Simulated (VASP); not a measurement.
A run of VASP 6.6.1 is set up as follows.

INCAR

```
SYSTEM = Sb3S5
  ALGO = Normal
  EDIFF = 1E-6
  ENCUT = 500
  GGA = PE
  GGA_COMPAT = .FALSE.
  ISIF = 2
  ISMEAR = 0
  LASPH = .TRUE.
  LCHARG = .TRUE.
  LELF = .TRUE.
  LREAL = .FALSE.
  LVHAR = .TRUE.
  LWAVE = .FALSE.
  NBANDS = 32
  NELM = 120
  PREC = Accurate
  SIGMA = 0.2
```

File KPOINTS:

```
k-points
0
G
  3 3 4
  0 0 0
```

Contents of POSCAR:

```
Sb3S5
1.0
    3.4698358701     -4.8411345854      0.0000000000
    3.4698358701      4.8411345854      0.0000000000
    0.0000000000      0.0000000000      4.9018356569
Sb S
3 5
Direct
    0.0000000000      0.0000000000      0.0000000000
    0.6776179231      0.3223820769      0.5000000000
    0.3223820769      0.6776179231      0.5000000000
    0.5000000000      0.5000000000      0.0000000000
    0.0000000000      0.5000000000      0.0000000000
    0.5000000000      0.0000000000      0.0000000000
    0.2116850284      0.2116850284      0.5000000000
    0.7883149716      0.7883149716      0.5000000000
```

Potentials or basis: VASP PAW PBE potentials, release 64 (Sb, S).

Command:

```bash
$ cat potpaw_PBE.64/Sb/POTCAR potpaw_PBE.64/S/POTCAR > POTCAR
$ mpirun -np 1 vasp_std > vasp.out
```

(1) Predict the largest force.

(2) What does it give for the pressure?

(3) What does it give for the band gap on the k mesh?

Results:

(1) 0.069 eV/Å.

(2) 0.1 GPa.

(3) zero (an odd number of electrons rules out a gap without spin polarisation).

Caveat: the k points lie up to 0.37 Å⁻¹ apart, too coarse for converged energies and pressures of a metal; spin-orbit coupling is left out, which moves the levels of the heavy elements; an odd number of electrons without spin polarisation forces a metal; a magnetic or distorted state may lie lower.

Timing: the PBE single point behind this (8 atoms in its input) took 42 s on one MPI rank of Intel Xeon 8481C. The host was shared, so the time is rough.
